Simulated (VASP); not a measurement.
A run of VASP 6.6.1:

The input INCAR:

```
SYSTEM = BeCdO2
  PREC = Accurate
  ENCUT = 600
  EDIFF = 1E-6
  ISMEAR = 0
  SIGMA = 0.15
  LREAL = .False.
  LASPH = .True.
  NELM = 120
  ALGO = Normal
  ISIF = 2
  LWAVE = .False.
  LCHARG = .False.
  GGA = PE
  NBANDS = 66
  GGA_COMPAT = .False.
```

The input KPOINTS:

```
Automatic mesh
0
Gamma
  2 2 2
  0 0 0
```

The input POSCAR:

```
BeCdO2
1.0
    5.2145215452      0.0000000000      0.0000000000
    0.0000000000      5.2145215452      0.0000000000
    0.0000000000      0.0000000000      6.5054119084
Be Cd O
4 4 8
Direct
    0.1937283219      0.1937283219      0.0000000000
    0.6937283219      0.3062716781      0.7500000000
    0.3062716781      0.6937283219      0.2500000000
    0.8062716781      0.8062716781      0.5000000000
    0.3038189937      0.6961810063      0.7500000000
    0.1961810063      0.1961810063      0.5000000000
    0.8038189937      0.8038189937      0.0000000000
    0.6961810063      0.3038189937      0.2500000000
    0.2682747900      0.3756279636      0.2005708739
    0.3756279636      0.2682747900      0.7994291261
    0.8756279636      0.2317252100      0.9505708739
    0.7682747900      0.1243720364      0.5494291261
    0.2317252100      0.8756279636      0.0494291261
    0.1243720364      0.7682747900      0.4505708739
    0.6243720364      0.7317252100      0.2994291261
    0.7317252100      0.6243720364      0.7005708739
```

Potentials or basis: VASP PAW PBE potentials, release 64 (Be, Cd, O).

Command:

```console
$ cat potpaw_PBE.64/Be/POTCAR potpaw_PBE.64/Cd/POTCAR potpaw_PBE.64/O/POTCAR > POTCAR
$ mpirun -np 1 vasp_std > vasp.out
```

Hardware: 1 thread of Intel(R) Xeon(R) Processor (Emerald Rapids), on a shared host.

Task: Estimate the wall time of this run.

Result: Wall time 95 s on 1 thread of Intel(R) Xeon(R) Processor (Emerald Rapids), on a shared host, peak memory 0.33 GiB. Counts: scf iterations 15, k points 6.
